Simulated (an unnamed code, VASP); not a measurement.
**Two plane-wave programs on SrCl2**

```
Sr Cl
1.0
     0.00000    3.49772    3.49772
     3.49772    0.00000    3.49772
     3.49772    3.49772    0.00000
Sr Cl
1 2
Cartesian
  0.0000 0.0000 0.0000
  1.7489 1.7489 1.7489
  5.2466 5.2466 5.2466
```

Alike in both runs: task single point; functional PBE; k mesh 6 × 6 × 6; occupations fermi-dirac, width 0.02 eV; no spin polarisation.

|  | VASP | unnamed code |
| --- | --- | --- |
| version | VASP 6.6.1 | unnamed code |
| potentials or method | VASP PAW PBE potentials, release 64 (Sr_sv, Cl) | plane waves, PAW |
| plane-wave cutoff (eV) | 520 | 420 |
| valence electrons in the cell | 24 | 24 |

|  | VASP | unnamed code | unnamed code less VASP |
| --- | --- | --- | --- |
| gap on the k mesh at the Fermi level (eV) | 5.31 | 5.31 | +0.005 |
| pressure (GPa) | 0.8 | 0.7 | -0.08 |
